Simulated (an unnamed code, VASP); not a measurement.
## LiNbO3 in VASP and in the unnamed code

Contents of INCAR:

```
SYSTEM = LiNbO3
ALGO = Normal ; EDIFF = 1E-6
ENCUT = 520 ; GGA = PE
ISIF = 2 ; ISMEAR = 0
LASPH = .TRUE. ; LCHARG = .FALSE.
LREAL = .FALSE. ; LWAVE = .FALSE.
NBANDS = 45 ; NELM = 80
PREC = Accurate ; SIGMA = 0.05
```

File KPOINTS:

```
k-points
0
G
  6 6 6
  0 0 0
```

File POSCAR:

```
LiNbO3
1.0
    2.5948427099      1.3857731518      4.6721811297
   -2.5948427099      1.3857731518      4.6721811297
    0.0000000000     -2.7715463036      4.6721811297
Li Nb O
2 2 6
Direct
    0.2816289705      0.2816289705      0.2816289705
    0.7816289705      0.7816289705      0.7816289705
    0.0004207091      0.0004207091      0.0004207091
    0.5004207091      0.5004207091      0.5004207091
    0.1105883052      0.3579662670      0.7210657481
    0.7210657481      0.1105883052      0.3579662670
    0.3579662670      0.7210657481      0.1105883052
    0.2210657481      0.8579662670      0.6105883052
    0.8579662670      0.6105883052      0.2210657481
    0.6105883052      0.2210657481      0.8579662670
```

Input for the unnamed code:

```yaml
crystal:
  lattice:
    - [2.5948427099, 1.3857731518, 4.6721811297]
    - [-2.5948427099, 1.3857731518, 4.6721811297]
    - [0.0, -2.7715463036, 4.6721811297]
  atoms:
    - { symbol: Li, position: [0.2816289705, 0.2816289705, 0.2816289705] }
    - { symbol: Li, position: [0.7816289705, 0.7816289705, 0.7816289705] }
    - { symbol: Nb, position: [0.0004207091, 0.0004207091, 0.0004207091] }
    - { symbol: Nb, position: [0.5004207091, 0.5004207091, 0.5004207091] }
    - { symbol: O, position: [0.1105883052, 0.357966267, 0.7210657481] }
    - { symbol: O, position: [0.7210657481, 0.1105883052, 0.357966267] }
    - { symbol: O, position: [0.357966267, 0.7210657481, 0.1105883052] }
    - { symbol: O, position: [0.2210657481, 0.857966267, 0.6105883052] }
    - { symbol: O, position: [0.857966267, 0.6105883052, 0.2210657481] }
    - { symbol: O, position: [0.6105883052, 0.2210657481, 0.857966267] }
basis:
  ecutwfc: 420
kpoints:
  mp_grid: { grid: [6, 6, 6] }
hamiltonian:
  xc: pbe
scf:
  occupations: { method: gaussian, width: 0.05 }
output:
  forces: true
  stress: true
  eigenvalues: true
```

Change from the starting cell: strain -0.0750 x Voigt [0, 1, 0, 0, 0, 0], atoms carried along.

Alike in both runs: task single point; functional PBE; k mesh 6 × 6 × 6; occupations gaussian, width 0.05 eV; no spin polarisation.

```csv
,VASP,unnamed code
version,VASP 6.6.1,unnamed code
potentials or method,"VASP PAW PBE potentials, release 64 (Li_sv, Nb_sv, O), cutoff 520 eV","scalar-relativistic, plane waves, PAW"
valence electrons in the cell,68,68
```

```tsv
	VASP	unnamed code	unnamed code less VASP
gap on the k mesh at the Fermi level (eV)	3.78	3.80	+0.013
least direct gap on the mesh (eV)	3.79	3.81	+0.013
rms of the force components (eV/Å)	0.879	0.870	-0.0091
```

Atom by atom the forces differ by 0.017 eV/Å (rms over components). The functional is the same, so the differences come from potentials, cutoffs and numerics.

Noted on VASP's run: the cutoff is short for stress, so the pressure is rough.

Run times:

- unnamed code: 29 s of wall time on 2 threads of an Intel Xeon at 2.5 GHz (Skylake/Cascade Lake), started by `dft run input.yaml --threads 2 --pin off --max-ram 5120MiB --backend cpu --events-out ev --progress --plain --runs-dir out`.

Each time is that of a single run on a shared host, so it is rough. A time includes anything else that the run computed. The unnamed code was a development build. These times show the scale of the cost.
